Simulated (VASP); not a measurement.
Cd2Te: single point with PBE

The system is Cd2Te.

```
Cd Te
1.0
     3.98632    0.00000    0.00000
     0.00000    3.98632    0.00000
     0.00000    0.00000    5.79310
Cd Te
2 1
Direct
  0.50000 0.50000 0.73515
  0.50000 0.50000 0.26485
  0.00000 0.00000 0.00000
```

The cell was generated, and may not be a known phase.

* Program: VASP 6.6.1
* Task: single point
* Functional: PBE
* Potentials or basis: VASP PAW PBE potentials, release 64 (Cd, Te)
* Cutoff: 500 eV
* k mesh: 5 × 5 × 3
* Occupations: gaussian, width 0.2 eV
* Spin: no spin polarisation
* Dipole correction: no
* Further INCAR settings: ALGO = Normal; EDIFF = 1e-06; NBANDS = 22

```yaml
Pressure: 0.2 GPa
Largest_force: 0.018 eV/Å
Band_gap_on_the_k_mesh: zero (bands 15 and 16 overlap by 0.50 eV)
```

Forces on the atoms (eV/Å):
```
Cd   0.000  0.000 -0.018
Cd   0.000  0.000  0.018
Te   0.000  0.000  0.000
```

Stress tensor (GPa, compression positive):
```
0.10 0.00 0.00
0.00 0.10 0.00
0.00 0.00 0.27
```

Levels at points of the mesh, in eV from the Fermi level:
```csv
k point,band 12,band 13,band 14,band 15,band 16,band 17,band 18,band 19
"(0.00, 0.00, 0.00)",-3.19,-3.18,-0.91,-0.91,1.08,4.43,5.00,6.90
```

Run time: 15 s on 1 thread of Intel(R) Xeon(R) Processor (Emerald Rapids), with other jobs on the host, peak memory 0.19 GiB.

Caveat: the k points lie up to 0.36 Å⁻¹ apart; semilocal functionals underestimate gaps, and a narrow one can read as zero; spin-orbit coupling is left out, which moves the levels of the heavy elements.
